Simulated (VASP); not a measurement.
# HfS2 (P-3m1) in VASP: a series of runs

HfS2 is run at these levels: PBE+D3(BJ); tasks: phonons.

Program: VASP 6.6.1. These are calculated values, not measurements. Logs are shortened: lines on timing, memory, paths and dates and some standing lists are left out, and cuts for length are marked.

## Step 1: The cell of the first run

The structure is trigonal, space group P-3m1 (No. 164). Conventional cell: a = 3.180 Å, b = 3.180 Å, c = 5.031 Å, α = 90.00°, β = 90.00°, γ = 120.00°. Hf (site symmetry -3m) has 6 S at 2.40 Å and 6 Hf at 3.18 Å within 3.2 Å. Within 3.2 Å of S (site symmetry 3m) lie 3 Hf at 2.40 Å and 9 S at 2.66 to 3.18 Å.

## Step 2: Phonons, PBE+D3(BJ)

INCAR reads:

```
  PREC = Accurate
  ENCUT = 500
  EDIFF = 1E-8
  ISMEAR = -1
  SIGMA = 0.15
  LREAL = False
  LASPH = True
  NELM = 120
  ALGO = Normal
  ISIF = 2
  LWAVE = False
  LCHARG = False
  GGA = PE
  IVDW = 12
  NBANDS = 18
  IBRION = 6
  NFREE = 2
  POTIM = 0.015
  NSW = 1
  GGA_COMPAT = False
```

KPOINTS reads:

```
Automatic mesh
0
Gamma
  18 18 8
```

POSCAR reads:

```
HfS2
1.0
    3.1796131021      0.0000000000      0.0000000000
   -1.5898065510      2.7536257206      0.0000000000
    0.0000000000      0.0000000000      5.0305306740
Hf S
1 2
Direct
    0.0000000000      0.0000000000      0.0000000000
    0.6666666667      0.3333333333      0.6914879178
    0.3333333333      0.6666666667      0.3085120822
```

Potentials or basis: VASP PAW PBE potentials, release 64 (Hf_pv, S).

The run is started by

```bash
$ cat potpaw_PBE.64/Hf_pv/POTCAR potpaw_PBE.64/S/POTCAR > POTCAR
$ mpirun -np 1 vasp_std > vasp.out
```

OUTCAR:

```text
PREC = Accurate
   ENCUT = 500
   EDIFF = 1E-8
   ISMEAR = -1
   LREAL = False
   LASPH = True
   NELM = 120
   ISIF = 2
   GGA = PE
   IVDW = 12
   IBRION = 6
   NFREE = 2
   POTIM = 0.015
   NSW = 1
 IVDW          = 12

 ion  position               nearest neighbor table
   1  0.000  0.000  0.000-   2 2.40   3 2.40   3 2.40   2 2.40   2 2.40   3 2.40
   2  0.667  0.333  0.691-   1 2.40   1 2.40   1 2.40   3 2.66   3 2.66   3 2.66
   3  0.333  0.667  0.309-   1 2.40   1 2.40   1 2.40   2 2.66   2 2.66   2 2.66

  LATTYP: Found a hexagonal cell.
 ALAT       =     3.1796131021
 C/A-ratio  =     1.5821203752

  Lattice vectors:

 A1 = (   3.1796131021,   0.0000000000,   0.0000000000)
 A2 = (  -1.5898065510,   2.7536257206,   0.0000000000)
 A3 = (   0.0000000000,   0.0000000000,   5.0305306740)

Analysis of symmetry for initial positions (statically):
=====================================================================
 Subroutine PRICEL returns:
 Original cell was already a primitive cell.

 Routine SETGRP: Setting up the symmetry group for a
 hexagonal supercell.

 Subroutine GETGRP returns: Found 12 space group operations
 (whereof 12 operations were pure point group operations)
 out of a pool of 24 trial point group operations.

The static configuration has the point symmetry D_3d.

Analysis of symmetry for dynamics (positions and initial velocities):
=====================================================================
 Subroutine PRICEL returns:
 Original cell was already a primitive cell.

 Routine SETGRP: Setting up the symmetry group for a
 hexagonal supercell.

 Subroutine GETGRP returns: Found 12 space group operations
 (whereof 12 operations were pure point group operations)
 out of a pool of 24 trial point group operations.

The dynamic configuration has the point symmetry D_3d.

 Subroutine INISYM returns: Found 12 space group operations
 (whereof 12 operations are pure point group operations),
 and found     1 'primitive' translations

----------------------------------------------------------------------------------------

                                     Primitive cell

  volume of cell :      44.0446

  direct lattice vectors                    reciprocal lattice vectors
     3.179613102  0.000000000  0.000000000     0.314503673  0.181578780  0.000000000
    -1.589806551  2.753625721  0.000000000     0.000000000  0.363157561  0.000000000
     0.000000000  0.000000000  5.030530674     0.000000000  0.000000000  0.198786185

  length of vectors
     3.179613102  3.179613102  5.030530674     0.363157561  0.363157561  0.198786185

  position of ions in fractional coordinates (direct lattice)
     0.000000000  0.000000000  0.000000000
     0.666666667  0.333333333  0.691487918
     0.333333333  0.666666667  0.308512082

  ion indices of the primitive-cell ions
   primitive index   ion index
                 1           1
                 2           2
                 3           3

----------------------------------------------------------------------------------------

 KPOINTS: Automatic mesh

Automatic generation of k-mesh.
 Grid dimensions read from file:
 generate k-points for:   18   18    8

 Generating k-lattice:

  Cartesian coordinates                     Fractional coordinates (reciprocal lattice)
     0.017472426  0.010087710  0.000000000     0.055555556  0.000000000  0.000000000
     0.000000000  0.020175420  0.000000000     0.000000000  0.055555556  0.000000000
     0.000000000  0.000000000  0.024848273     0.000000000  0.000000000  0.125000000

  Length of vectors
     0.020175420  0.020175420  0.024848273

  Shift w.r.t. Gamma in fractional coordinates (k-lattice)
     0.000000000  0.000000000  0.000000000

 Subroutine IBZKPT returns following result:
 ===========================================

 Found    266 irreducible k-points:

 Following reciprocal coordinates:
            Coordinates               Weight
  0.000000  0.000000  0.000000      1.000000
  0.055556 -0.000000  0.000000      6.000000
  0.111111 -0.000000  0.000000      6.000000
  0.166667 -0.000000  0.000000      6.000000
  0.222222 -0.000000  0.000000      6.000000
  0.277778 -0.000000  0.000000      6.000000
[... 16 lines left out ...]
  0.333333  0.111111  0.000000     12.000000
  0.388889  0.111111  0.000000     12.000000
 [... further k-points ...]
   k-points           NKPTS =    266   k-points in BZ     NKDIM =    266   number of bands    NBANDS=     18
   number of dos      NEDOS =    301   number of ions     NIONS =      3
   total plane-waves  NPLWV =  23040
   dimension x,y,z NGX =    24 NGY =   24 NGZ =   40
   dimension x,y,z NGXF=    48 NGYF=   48 NGZF=   80
   ions per type =               1   2
   NGX,Y,Z   is equivalent  to a cutoff of  12.55, 12.55, 13.22 a.u.
   NGXF,Y,Z  is equivalent  to a cutoff of  25.10, 25.10, 26.44 a.u.
 SYSTEM =  unknown system
   PREC   = accura    normal or accurate (medium, high low for compatibility)
   ISTART =      0    job   : 0-new  1-cont  2-samecut
   ICHARG =      2    charge: 1-file 2-atom 10-const
   ISPIN  =      1    spin polarized calculation?
   LNONCOLLINEAR =      F non collinear calculations
   LSORBIT =      F    spin-orbit coupling
   LASPH  =      T    aspherical Exc in radial PAW
   ENCUT  =  500.0 eV  36.75 Ry    6.06 a.u.   5.80  5.80  9.17*2*pi/ulx,y,z
   NELM   =    120;   NELMIN=  2; NELMDL= -5     # of ELM steps
   EDIFF  = 0.1E-07   stopping-criterion for ELM
   LREAL  =      F    real-space projection
   EDIFFG = 0.1E-06   stopping-criterion for IOM
   NSW    =     73    number of steps for IOM
   IBRION =      6    ionic relax: 0-MD 1-quasi-New 2-CG
   NFREE  =      2    steps in history (QN), initial steepest desc. (CG)
   ISIF   =      2    stress and relaxation
   ISYM   =      2    0-nonsym 1-usesym 2-fastsym
   POTIM  = 0.0150    time-step for ionic-motion
   TEBEG  =    0.0;   TEEND  =   0.0 temperature during run
   PSTRESS=    0.0 pullay stress
   NELECT =      22.0000    total number of electrons
   NUPDOWN=      -1.0000    fix difference up-down
   EMIN   =  10.00;   EMAX   =-10.00  energy-range for DOS
   EFERMI =   0.00;   METHOD = LEGACY
   ISMEAR =    -1;   SIGMA  =   0.15  broadening in eV -4-tet -1-fermi 0-gaus
   EFERMI_NEDOS =   21; number of points for ismear=-14 and -15
   IALGO  =     38    algorithm
   IMIX   =      4    mixing-type and parameters
     AMIX     =   0.40;   BMIX     =  1.00
     AMIX_MAG =   1.60;   BMIX_MAG =  1.00
  volume/ion in A,a.u.               =      14.68        99.08
  Fermi-wavevector in a.u.,A,eV,Ry     =   1.298927  2.454616 22.955902  1.687211
  Thomas-Fermi vector in A             =   2.430224
   LORBIT       =      0    0 simple, 1 ext, 2 COOP (PROOUT), +10 PAW based schemes
   GGA     = PE    functional components
   LHFCALC =     F    Hartree Fock is set to
   AEXX    =    0.0000 exact exchange contribution
   IVDW    =    12    specifies the selected vdW correction
   LEPSILON=     F    determine dielectric tensor
   LRPA    =     F    only Hartree local field effects (RPA)
 finite differences with symmetry
 non-spin polarized calculation
  energy-cutoff  :      500.00
  volume of cell :       44.04
 maximum number of plane-waves:      1140
   NGX = 11   NGY = 11   NGZ = 19

--------------------------------------- Ionic step        1  -------------------------------------------

 number of electron      22.0000002 magnetization

 Free energy of the ion-electron system (eV)
  ---------------------------------------------------
  ext. energy  EPLUGINS =         0.00000000
  ---------------------------------------------------
  free energy    TOTEN  =       -20.51805694 eV

  energy without entropy =      -20.47049121  energy(sigma->0) =      -20.49427408

------------------------ aborting loop because EDIFF is reached ----------------------------------------

 Edisp (eV)   -1.54365

 E8    (eV) :    -0.6704
[... 319 lines left out ...]
--------------------------------------- Ionic step        9  -------------------------------------------

 number of electron      22.0000001 magnetization

 Free energy of the ion-electron system (eV)
  ---------------------------------------------------
  ext. energy  EPLUGINS =         0.00000000
  ---------------------------------------------------
  free energy    TOTEN  =       -20.51498460 eV

  energy without entropy =      -20.46627812  energy(sigma->0) =      -20.49063136

 E-fermi :   8.2986     XC(G=0): -11.9711

 val. band max:        8.2951153604   @ k =   0.0000   0.1667   0.1250
 cond. band min:       8.2991254403   @ k =  -0.0556   0.1667   0.1250
 fundamental gap:      0.0040100799
 Fermi energy:         8.2985959752

 k-point     1 :       0.0000    0.0000    0.0000
  band No.  band energies     occupation
      1     -21.8590      2.00000
      2     -21.4242      2.00000
      3     -21.4242      2.00000
      4      -7.8358      2.00000
      5      -3.5139      2.00000
      6       0.5767      2.00000
[... 481 lines left out ...]
      5      -4.3194      2.00000
      6       1.1340      2.00000
[... 10 lines left out ...]
     17      16.6473      0.00000
     18      17.1537      0.00000

 [... further k-points ...]

------------------------ aborting loop because EDIFF is reached ----------------------------------------

 Edisp (eV)   -1.54368

 E8    (eV) :    -0.6704
[... 26 lines left out ...]
  FREE ENERGIE OF THE ION-ELECTRON SYSTEM (eV)
  ---------------------------------------------------
  free  energy   TOTEN  =       -22.0586634792 eV

  energy  without entropy=      -22.0099569960  energy(sigma->0) =      -22.03431024

 INTERNAL STRAIN TENSORS FROM DISPLACED ATOMS
 ============================================

 INTERNAL STRAIN TENSOR FOR ION    1 for displacements in x,y,z  (eV/Angst):
          X           Y           Z          XY          YZ          ZX
  --------------------------------------------------------------------------------
  x     0.00000     0.00000     0.00000     0.00000     0.00000     0.00000
  y     0.00000     0.00000     0.00000     0.00000     0.00000     0.00000
  z     0.00000     0.00000     0.00000     0.00000     0.00000     0.00000

 INTERNAL STRAIN TENSOR FOR ION    3 for displacements in x,y,z  (eV/Angst):
          X           Y           Z          XY          YZ          ZX
  --------------------------------------------------------------------------------
  x     0.00000    -0.00000     0.00000     5.84303    -0.00000   -12.53043
  y     5.84303    -5.84303     0.00000    -0.00000   -12.53043    -0.00000
  z   -15.79500   -15.79500   -14.51173    -0.00000     0.00000     0.00000

 Eigenvectors and eigenvalues of the dynamical matrix
 ----------------------------------------------------

   1 f  =   13.958504 THz    87.703865 2PiTHz  465.605565 cm-1    57.727707 meV
             X         Y         Z           dx          dy          dz
      0.000000  0.000000  0.000000     0.000000    0.000000   -0.000000
      1.589807  0.917875  3.478551    -0.000000    0.000000   -0.707107
     -0.000000  1.835750  1.551979    -0.000000   -0.000000    0.707107
[... 43 lines left out ...]
   9 f/i=    0.000452 THz     0.002842 2PiTHz    0.015088 cm-1     0.001871 meV
             X         Y         Z           dx          dy          dz
      0.000000  0.000000  0.000000     0.814233   -0.269515    0.000000
      1.589807  0.917875  3.478551     0.345166   -0.114252    0.000000
     -0.000000  1.835750  1.551979     0.345166   -0.114252    0.000000

 ELASTIC MODULI CONTR FROM IONIC RELAXATION (kBar)
 Direction    XX          YY          ZZ          XY          YZ          ZX
 --------------------------------------------------------------------------------
 XX        -965.5774   -454.4465   -652.3270     -0.0000    548.0623      0.0000
 YY        -454.4465   -965.5774   -652.3270     -0.0000   -548.0623     -0.0000
 ZZ        -652.3270   -652.3270   -599.3286     -0.0000     -0.0000     -0.0000
 XY          -0.0000     -0.0000     -0.0000   -255.5654     -0.0000    548.0624
 YZ         548.0623   -548.0623     -0.0000     -0.0000  -1175.3245     -0.0000
 ZX           0.0000     -0.0000     -0.0000    548.0624     -0.0000  -1175.3247
 --------------------------------------------------------------------------------
```

Wall time 22 min (1 thread of Intel Xeon Platinum 8375C at 2.90GHz (Ice Lake), shared host); peak memory 1.4 GiB.

Results:

| Item | Value |
| --- | --- |
| Highest phonon frequency at Γ, LO-TO splitting left out | 466 cm⁻¹ |
| Dispersion energy per atom | -0.515 eV |

Phonon frequencies in cm⁻¹ (negative: imaginary):
```
              q point                    frequencies
(0.000, 0.000, 0.000)  0 0 0 230 230 287 287 413 466
```

Caveat: the cell stands under pressure or tension, which shifts response properties; spin-orbit coupling is left out, which moves the levels of the heavy elements.

## Step 3: Phonons, PBE+D3(BJ)

This run uses another cell than the first one, of 18.59 Å³/atom.

INCAR reads:

```
SYSTEM = HfS2
  PREC = Accurate
  ENCUT = 500
  EDIFF = 1E-8
  ISMEAR = -1
  SIGMA = 0.15
  LREAL = .False.
  LASPH = .True.
  NELM = 120
  ALGO = Normal
  ISIF = 2
  LWAVE = .False.
  LCHARG = .False.
  GGA = PE
  IVDW = 12
  NBANDS = 18
  IBRION = 6
  NFREE = 2
  POTIM = 0.015
  NSW = 1
  GGA_COMPAT = .False.
```

KPOINTS reads:

```
Automatic mesh
0
Gamma
  12 12 8
  0 0 0
```

POSCAR reads:

```
HfS2
1.0
    3.4788391924      0.0000000000      0.0000000000
   -1.7394195962      3.0127631163      0.0000000000
    0.0000000000      0.0000000000      5.3215970247
Hf S
1 2
Direct
    0.0000000000      0.0000000000      0.0000000000
    0.6666666667      0.3333333333      0.7219264973
    0.3333333333      0.6666666667      0.2780735027
```

Potentials or basis: VASP PAW PBE potentials, release 64 (Hf_pv, S).

The run is started by

```bash
$ cat potpaw_PBE.64/Hf_pv/POTCAR potpaw_PBE.64/S/POTCAR > POTCAR
$ mpirun -np 1 vasp_std > vasp.out
```

OUTCAR:

```text
SYSTEM = HfS2
   PREC = Accurate
   ENCUT = 500
   EDIFF = 1E-8
   ISMEAR = -1
   LREAL = .False.
   LASPH = .True.
   NELM = 120
   ISIF = 2
   GGA = PE
   IVDW = 12
   IBRION = 6
   NFREE = 2
   POTIM = 0.015
   NSW = 1
 IVDW          = 12

 ion  position               nearest neighbor table
   1  0.000  0.000  0.000-   2 2.49   3 2.49   2 2.49   3 2.49   2 2.49   3 2.49
   2  0.667  0.333  0.722-   1 2.49   1 2.49   1 2.49
   3  0.333  0.667  0.278-   1 2.49   1 2.49   1 2.49

[... 1083 lines left out ...]
  z     0.00000     0.00000     0.00000     0.00000     0.00000     0.00000

 INTERNAL STRAIN TENSOR FOR ION    3 for displacements in x,y,z  (eV/Angst):
          X           Y           Z          XY          YZ          ZX
  --------------------------------------------------------------------------------
  x     0.00000     0.00000     0.00000     4.51678     0.00000   -11.29368
  y     4.51678    -4.51678    -0.00000     0.00000   -11.29369     0.00000
  z   -11.38541   -11.38541   -15.41507     0.00000     0.00000     0.00000

 Eigenvectors and eigenvalues of the dynamical matrix
 ----------------------------------------------------

   1 f  =   11.253613 THz    70.708539 2PiTHz  375.380140 cm-1    46.541185 meV
             X         Y         Z           dx          dy          dz
      0.000000  0.000000  0.000000    -0.000000    0.000000   -0.000000
      1.739420  1.004254  3.841802    -0.000000    0.000000   -0.707107
     -0.000000  2.008509  1.479795     0.000000   -0.000000    0.707107
[... 43 lines left out ...]
   9 f/i=    0.000269 THz     0.001692 2PiTHz    0.008984 cm-1     0.001114 meV
             X         Y         Z           dx          dy          dz
      0.000000  0.000000  0.000000    -0.856211    0.050291    0.000000
      1.739420  1.004254  3.841802    -0.362949    0.021319    0.000000
     -0.000000  2.008509  1.479795    -0.362949    0.021319    0.000000

 ELASTIC MODULI CONTR FROM IONIC RELAXATION (kBar)
 Direction    XX          YY          ZZ          XY          YZ          ZX
 --------------------------------------------------------------------------------
 XX        -580.9457   -315.4489   -606.8287      0.0000    331.9217     -0.0000
 YY        -315.4489   -580.9457   -606.8287     -0.0000   -331.9217      0.0000
 ZZ        -606.8287   -606.8287   -821.6048     -0.0000     -0.0000      0.0000
 XY           0.0000     -0.0000     -0.0000   -132.7484     -0.0000    331.9215
 YZ         331.9217   -331.9217     -0.0000     -0.0000   -829.9313      0.0000
 ZX          -0.0000      0.0000      0.0000    331.9215      0.0000   -829.9301
 --------------------------------------------------------------------------------
```

stdout:

```text
POSCAR found type information on POSCAR HfS
 POSCAR found :  2 types and       3 ions
 scaLAPACK will be used
 LDA part: xc-table for (Slater+PW92), standard interpolation
 POSCAR, INCAR and KPOINTS ok, starting setup
 FFT: planning ... GRIDC
 FFT: planning ... GRID_SOFT
 FFT: planning ... GRID
 WAVECAR not read
 entering main loop
 Found     4 degrees of freedom:
 Finite differences POTIM= 0.01500 DOF=   4
 bond charge predicted
 Finite differences progress:
 bond charge predicted
 Finite differences progress:
 bond charge predicted
 Finite differences progress:
 bond charge predicted
 Finite differences progress:
 bond charge predicted
 Finite differences progress:
 bond charge predicted
 Finite differences progress:
 bond charge predicted
 Finite differences progress:
 bond charge predicted
 Finite differences progress:
```

It took 21 min on 1 thread of Oxide Virtual Turin-like, shared host; peak memory 0.83 GiB.

Results:

| Property | Result |
| --- | --- |
| Highest phonon frequency at Γ, LO-TO splitting left out | 375 cm⁻¹ |
| Dispersion energy per atom | -0.403 eV |

Phonon frequencies in cm⁻¹ (negative: imaginary):
```tsv
q point	frequencies
(0.000, 0.000, 0.000)	0 0 0 179 179 274 274 334 375
```

Caveat: the cell stands under pressure or tension, which shifts response properties; spin-orbit coupling is left out, which moves the levels of the heavy elements.
